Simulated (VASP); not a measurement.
# Sn (Fd-3m) in VASP: a series of runs

The runs below take Sn through single point, with PBE.

Program: VASP 6.6.1. These are calculated values, not measurements. Logs are shortened: lines on timing, memory, paths and dates and some standing lists are left out, and cuts for length are marked.

## 1. The cell of the first run

It takes space group Fd-3m (No. 227, cubic). Conventional cell: a = 6.658 Å, b = 6.658 Å, c = 6.658 Å, α = 90.00°, β = 90.00°, γ = 90.00°. Within 3.8 Å of Sn (site symmetry -43m) lie 4 Sn at 2.88 Å.

This isn't the form of Sn at room conditions, which is tetragonal (white tin).

## 2. Single point, PBE

INCAR

```
SYSTEM = Sn
  PREC = Accurate
  ENCUT = 520
  EDIFF = 1E-6
  ISMEAR = -1
  SIGMA = 0.1
  LREAL = .FALSE.
  LASPH = .TRUE.
  NELM = 80
  ALGO = Normal
  ISIF = 2
  LWAVE = .FALSE.
  LCHARG = .FALSE.
  GGA = PE
  NBANDS = 21
```

KPOINTS

```
Automatic mesh
0
G
  9 9 9
  0 0 0
```

POSCAR

```
Sn
1.0
    0.0000000000      3.3289000152      3.3289000152
    3.3289000152      0.0000000000      3.3289000152
    3.3289000152      3.3289000152      0.0000000000
Sn
2
Direct
    0.5000000000      0.5000000000      0.5000000000
    0.7500000000      0.7500000000      0.7500000000
```

Potentials or basis: VASP PAW PBE potentials, release 64 (Sn_d).

On the command line:

```sh
> cat potpaw_PBE.64/Sn_d/POTCAR > POTCAR
> mpirun -np 1 vasp_std > vasp.out
```

OUTCAR:

```text
SYSTEM = Sn
   PREC = Accurate
   ENCUT = 520
   EDIFF = 1E-6
   ISMEAR = -1
   LREAL = .FALSE.
   LASPH = .TRUE.
   NELM = 80
   ISIF = 2
   GGA = PE

 ion  position               nearest neighbor table
   1  0.500  0.500  0.500-   2 2.88   2 2.88   2 2.88   2 2.88
   2  0.750  0.750  0.750-   1 2.88   1 2.88   1 2.88   1 2.88

  LATTYP: Found a face centered cubic cell.
 ALAT       =     6.6578000304

  Lattice vectors:

 A1 = (   0.0000000000,   3.3289000152,   3.3289000152)
 A2 = (   3.3289000152,   0.0000000000,   3.3289000152)
 A3 = (   3.3289000152,   3.3289000152,   0.0000000000)

Analysis of symmetry for initial positions (statically):
=====================================================================
 Subroutine PRICEL returns:
 Original cell was already a primitive cell.

 Routine SETGRP: Setting up the symmetry group for a
 face centered cubic supercell.

 Subroutine GETGRP returns: Found 48 space group operations
 (whereof 24 operations were pure point group operations)
 out of a pool of 48 trial point group operations.

The static configuration has the point symmetry T_d .
 The point group associated with its full space group is O_h .

Analysis of symmetry for dynamics (positions and initial velocities):
=====================================================================
 Subroutine PRICEL returns:
 Original cell was already a primitive cell.

 Routine SETGRP: Setting up the symmetry group for a
 face centered cubic supercell.

 Subroutine GETGRP returns: Found 48 space group operations
 (whereof 24 operations were pure point group operations)
 out of a pool of 48 trial point group operations.

The dynamic configuration has the point symmetry T_d .
 The point group associated with its full space group is O_h .

 Subroutine INISYM returns: Found 48 space group operations
 (whereof 24 operations are pure point group operations),
 and found     1 'primitive' translations

----------------------------------------------------------------------------------------

                                     Primitive cell

  volume of cell :      73.7789

  direct lattice vectors                    reciprocal lattice vectors
     0.000000000  3.328900015  3.328900015    -0.150199765  0.150199765  0.150199765
     3.328900015  0.000000000  3.328900015     0.150199765 -0.150199765  0.150199765
     3.328900015  3.328900015  0.000000000     0.150199765  0.150199765 -0.150199765

  length of vectors
     4.707775549  4.707775549  4.707775549     0.260153624  0.260153624  0.260153624

  position of ions in fractional coordinates (direct lattice)
     0.500000000  0.500000000  0.500000000
     0.750000000  0.750000000  0.750000000

  ion indices of the primitive-cell ions
   primitive index   ion index
                 1           1
                 2           2

----------------------------------------------------------------------------------------

 KPOINTS: Automatic mesh

Automatic generation of k-mesh.
 Grid dimensions read from file:
 generate k-points for:    9    9    9

 Generating k-lattice:

  Cartesian coordinates                     Fractional coordinates (reciprocal lattice)
    -0.016688863  0.016688863  0.016688863     0.111111111  0.000000000  0.000000000
     0.016688863 -0.016688863  0.016688863     0.000000000  0.111111111  0.000000000
     0.016688863  0.016688863 -0.016688863     0.000000000  0.000000000  0.111111111

  Length of vectors
     0.028905958  0.028905958  0.028905958

  Shift w.r.t. Gamma in fractional coordinates (k-lattice)
     0.000000000  0.000000000  0.000000000

 Subroutine IBZKPT returns following result:
 ===========================================

 Found     35 irreducible k-points:

 Following reciprocal coordinates:
            Coordinates               Weight
  0.000000  0.000000  0.000000      1.000000
  0.111111  0.000000  0.000000      8.000000
  0.222222  0.000000  0.000000      8.000000
  0.333333  0.000000  0.000000      8.000000
  0.444444  0.000000  0.000000      8.000000
  0.111111  0.111111  0.000000      6.000000
[... 16 lines left out ...]
 -0.333333  0.333333  0.000000     12.000000
  0.444444  0.444444  0.000000      6.000000
 [... further k-points ...]
   k-points           NKPTS =     35   k-points in BZ     NKDIM =     35   number of bands    NBANDS=     21
   number of dos      NEDOS =    301   number of ions     NIONS =      2
   total plane-waves  NPLWV =  46656
   dimension x,y,z NGX =    36 NGY =   36 NGZ =   36
   dimension x,y,z NGXF=    72 NGYF=   72 NGZF=   72
   ions per type =               2
   NGX,Y,Z   is equivalent  to a cutoff of  12.71, 12.71, 12.71 a.u.
   NGXF,Y,Z  is equivalent  to a cutoff of  25.43, 25.43, 25.43 a.u.
 SYSTEM =  Sn
   PREC   = accura    normal or accurate (medium, high low for compatibility)
   ISTART =      0    job   : 0-new  1-cont  2-samecut
   ICHARG =      2    charge: 1-file 2-atom 10-const
   ISPIN  =      1    spin polarized calculation?
   LNONCOLLINEAR =      F non collinear calculations
   LSORBIT =      F    spin-orbit coupling
   LASPH  =      T    aspherical Exc in radial PAW
   ENCUT  =  520.0 eV  38.22 Ry    6.18 a.u.   8.75  8.75  8.75*2*pi/ulx,y,z
   NELM   =     80;   NELMIN=  2; NELMDL= -5     # of ELM steps
   EDIFF  = 0.1E-05   stopping-criterion for ELM
   LREAL  =      F    real-space projection
   EDIFFG = 0.1E-04   stopping-criterion for IOM
   NSW    =      0    number of steps for IOM
   IBRION =     -1    ionic relax: 0-MD 1-quasi-New 2-CG
   NFREE  =      0    steps in history (QN), initial steepest desc. (CG)
   ISIF   =      2    stress and relaxation
   ISYM   =      2    0-nonsym 1-usesym 2-fastsym
   POTIM  = 0.5000    time-step for ionic-motion
   TEBEG  =    0.0;   TEEND  =   0.0 temperature during run
   PSTRESS=    0.0 pullay stress
   NELECT =      28.0000    total number of electrons
   NUPDOWN=      -1.0000    fix difference up-down
   EMIN   =  10.00;   EMAX   =-10.00  energy-range for DOS
   EFERMI =   0.00;   METHOD = LEGACY
   ISMEAR =    -1;   SIGMA  =   0.10  broadening in eV -4-tet -1-fermi 0-gaus
   EFERMI_NEDOS =   21; number of points for ismear=-14 and -15
   IALGO  =     38    algorithm
   IMIX   =      4    mixing-type and parameters
     AMIX     =   0.40;   BMIX     =  1.00
     AMIX_MAG =   1.60;   BMIX_MAG =  1.00
  volume/ion in A,a.u.               =      36.89       248.94
  Fermi-wavevector in a.u.,A,eV,Ry     =   1.185269  2.239833 19.114301  1.404862
  Thomas-Fermi vector in A             =   2.321466
   LORBIT       =      0    0 simple, 1 ext, 2 COOP (PROOUT), +10 PAW based schemes
   GGA     = PE    functional components
   LHFCALC =     F    Hartree Fock is set to
   AEXX    =    0.0000 exact exchange contribution
   IVDW    =     0    specifies the selected vdW correction
   LEPSILON=     F    determine dielectric tensor
   LRPA    =     F    only Hartree local field effects (RPA)
 non-spin polarized calculation
  energy-cutoff  :      520.00
  volume of cell :       73.78
 maximum number of plane-waves:      2005
   NGX = 17   NGY = 17   NGZ = 17

 number of electron      28.0000008 magnetization

 Free energy of the ion-electron system (eV)
  ---------------------------------------------------
  ext. energy  EPLUGINS =         0.00000000
  ---------------------------------------------------
  free energy    TOTEN  =        -7.69358491 eV

  energy without entropy =       -7.68443529  energy(sigma->0) =       -7.68901010

 E-fermi :   4.8279     XC(G=0):  -8.5452

 val. band max:        4.7401407234   @ k =   0.1111   0.0000   0.0000
 cond. band min:       4.8796960011   @ k =   0.3333   0.0000   0.0000
 fundamental gap:      0.1395552776
 Fermi energy:         4.8278652754

 k-point     1 :       0.0000    0.0000    0.0000
  band No.  band energies     occupation
      1     -16.6894      2.00000
      2     -16.6894      2.00000
      3     -16.6894      2.00000
      4     -16.6397      2.00000
      5     -16.6397      2.00000
      6     -16.3882      2.00000
[... 13 lines left out ...]
     20      12.6405      0.00000
     21      12.6405      0.00000

 k-point     2 :       0.1111    0.0000    0.0000
  band No.  band energies     occupation
      1     -16.6965      2.00000
      2     -16.6965      2.00000
      3     -16.6869      2.00000
      4     -16.6298      2.00000
      5     -16.6298      2.00000
      6     -16.4065      2.00000
[... 13 lines left out ...]
     20      11.9513      0.00000
     21      11.9513      0.00000

 k-point     3 :       0.2222    0.0000    0.0000
  band No.  band energies     occupation
      1     -16.7077      2.00000
      2     -16.7077      2.00000
      3     -16.6803      2.00000
      4     -16.6121      2.00000
      5     -16.6121      2.00000
      6     -16.4237      2.00000
[... 13 lines left out ...]
     20      11.6283      0.00000
     21      11.6283      0.00000

 k-point     4 :       0.3333    0.0000    0.0000
  band No.  band energies     occupation
      1     -16.7153      2.00000
      2     -16.7153      2.00000
      3     -16.6725      2.00000
      4     -16.5982      2.00000
      5     -16.5982      2.00000
      6     -16.4354      2.00000
[... 13 lines left out ...]
     20      12.0667      0.00000
     21      12.0667      0.00000

 k-point     5 :       0.4444    0.0000    0.0000
  band No.  band energies     occupation
      1     -16.7187      2.00000
      2     -16.7187      2.00000
      3     -16.6672      2.00000
      4     -16.5915      2.00000
      5     -16.5915      2.00000
      6     -16.4406      2.00000
[... 13 lines left out ...]
     20      13.0879      0.00000
     21      13.0879      0.00000

 k-point     6 :       0.1111    0.1111    0.0000
  band No.  band energies     occupation
      1     -16.6951      2.00000
      2     -16.6951      2.00000
      3     -16.6943      2.00000
      4     -16.6319      2.00000
      5     -16.6195      2.00000
      6     -16.4267      2.00000
[... 13 lines left out ...]
     20      11.1440      0.00000
     21      12.7743      0.00000

 k-point     7 :       0.2222    0.1111    0.0000
  band No.  band energies     occupation
      1     -16.7092      2.00000
      2     -16.7038      2.00000
      3     -16.6856      2.00000
      4     -16.6186      2.00000
      5     -16.5998      2.00000
      6     -16.4483      2.00000
[... 13 lines left out ...]
     20      11.4799      0.00000
     21      12.4566      0.00000
[... 291 lines left out ...]
      1     -16.7223      2.00000
      2     -16.7223      2.00000
      3     -16.6753      2.00000
      4     -16.5753      2.00000
      5     -16.5369      2.00000
      6     -16.5237      2.00000
[... 13 lines left out ...]
     20      13.8507      0.00000
     21      13.8974      0.00000

 k-point    21 :       0.4444    0.3333    0.0000
  band No.  band energies     occupation
      1     -16.7339      2.00000
      2     -16.7275      2.00000
      3     -16.6513      2.00000
      4     -16.5579      2.00000
      5     -16.5553      2.00000
      6     -16.5030      2.00000
[... 13 lines left out ...]
     20      13.8661      0.00000
     21      14.3570      0.00000

 k-point    22 :      -0.4444    0.3333    0.0000
  band No.  band energies     occupation
      1     -16.7463      2.00000
      2     -16.7308      2.00000
      3     -16.6247      2.00000
      4     -16.5538      2.00000
      5     -16.5367      2.00000
      6     -16.5053      2.00000
[... 13 lines left out ...]
     20      13.2264      0.00000
     21      14.6960      0.00000

 k-point    23 :      -0.3333    0.3333    0.0000
  band No.  band energies     occupation
      1     -16.7499      2.00000
      2     -16.7314      2.00000
      3     -16.6192      2.00000
      4     -16.5400      2.00000
      5     -16.5344      2.00000
      6     -16.5153      2.00000
[... 13 lines left out ...]
     20      12.1102      0.00000
     21      15.1407      0.00000

 k-point    24 :       0.4444    0.4444    0.0000
  band No.  band energies     occupation
      1     -16.7306      2.00000
      2     -16.7306      2.00000
      3     -16.6412      2.00000
      4     -16.5933      2.00000
      5     -16.5336      2.00000
      6     -16.4896      2.00000
[... 13 lines left out ...]
     20      14.2349      0.00000
     21      14.7998      0.00000

 [... further k-points ...]

------------------------ aborting loop because EDIFF is reached ----------------------------------------

  FORCE on cell =-STRESS in cart. coord.  units (eV):
  Direction    XX          YY          ZZ          XY          YZ          ZX
  --------------------------------------------------------------------------------------
  -------------------------------------------------------------------------------------
  Total       -0.0172482     -0.0172482     -0.0172482      0.0000000      0.0000000      0.0000000
  in kB       -0.3745608     -0.3745608     -0.3745608      0.0000000      0.0000000      0.0000000
  external PRESSURE =      -0.3745608 kB  Pullay stress =       0.0000000 kB

 VOLUME and BASIS-vectors are now :
 -----------------------------------------------------------------------------
  energy-cutoff  :      520.00
  volume of cell :       73.78
      direct lattice vectors                 reciprocal lattice vectors
     0.000000000  3.328900015  3.328900015    -0.150199765  0.150199765  0.150199765
     3.328900015  0.000000000  3.328900015     0.150199765 -0.150199765  0.150199765
     3.328900015  3.328900015  0.000000000     0.150199765  0.150199765 -0.150199765

 POSITION                                       TOTAL-FORCE (eV/Angst)
 -----------------------------------------------------------------------------------
      3.32890      3.32890      3.32890        -0.000000     -0.000000     -0.000000
      4.99335      4.99335      4.99335         0.000000      0.000000      0.000000
 -----------------------------------------------------------------------------------
    total drift:                                0.000000      0.000000      0.000000

  FREE ENERGIE OF THE ION-ELECTRON SYSTEM (eV)
  ---------------------------------------------------
  free  energy   TOTEN  =        -7.6935849051 eV

  energy  without entropy=       -7.6844352911  energy(sigma->0) =       -7.68901010
```

Wall time 48 s (1 thread of AMD EPYC 7R13 (Zen 3), shared host); peak memory 0.19 GiB.

What came out:

| Quantity | Value |
| --- | --- |
| Free energy | -7.6936 eV |
| Pressure | 0.0 GPa |
| Band gap on the k mesh | zero (bands 14 and 15 overlap by 0.21 eV) |

Levels at points of the mesh, in eV from the Fermi level:
```tsv
k point	band 12	band 13	band 14	band 15	band 16	band 17
(0.00, 0.00, 0.00)	-1.13	0.12	0.12	0.12	2.18	2.18
```

Caveat: spin-orbit coupling is left out, which moves the levels of the heavy elements.

## 3. Single point, PBE (32.46 Å³/atom)

This run uses another cell than the first one, of 32.46 Å³/atom.

INCAR

```
SYSTEM = Sn
ALGO = Normal
EDIFF = 1E-7
ENCUT = 520
GGA = PE
ISIF = 2
ISMEAR = -1
LASPH = .True.
LCHARG = .False.
LREAL = .False.
LWAVE = .False.
NBANDS = 21
NELM = 100
PREC = Accurate
SIGMA = 0.1
```

KPOINTS

```
k-points
0
Gamma
  14 14 14
  0 0 0
```

POSCAR

```
Sn
1.0
    0.0000000000      3.1900315270      3.1900315270
    3.1900315270      0.0000000000      3.1900315270
    3.1900315270      3.1900315270      0.0000000000
Sn
2
Direct
    0.5000000000      0.5000000000      0.5000000000
    0.7500000000      0.7500000000      0.7500000000
```

Potentials or basis: VASP PAW PBE potentials, release 64 (Sn_d).

On the command line:

```sh
> cat potpaw_PBE.64/Sn_d/POTCAR > POTCAR
> mpirun -np 1 vasp_std > vasp.out
```

It took 2.4 min on 1 thread of AMD EPYC 7R13 (Zen 3), shared host; peak memory 0.24 GiB.

Results (log left out):

| Item | Value |
| --- | --- |
| Free energy | -7.5468 eV |
| Pressure | 6.1 GPa |
| Band gap on the k mesh | zero (filled and empty bands touch) |

Levels at points of the mesh, in eV from the Fermi level:
```tsv
k point	band 10	band 11	band 12	band 13	band 14	band 15	band 16	band 17	band 18	band 19
(0.00, 0.00, 0.00)	-21.46	-11.06	-0.38	-0.01	-0.01	-0.01	2.06	2.06	2.06	4.95
(0.50, 0.00, 0.00)	-21.41	-9.33	-6.60	-1.30	-1.30	0.00	3.15	3.15	5.50	8.65
(0.50, 0.50, 0.00)	-21.39	-7.79	-7.79	-2.73	-2.73	0.66	0.66	7.96	7.96	9.60
```

Caveat: the cell stands under pressure; spin-orbit coupling is left out, which moves the levels of the heavy elements.

The gap in the log of VASP goes by the Fermi energy; the results here count the filled bands.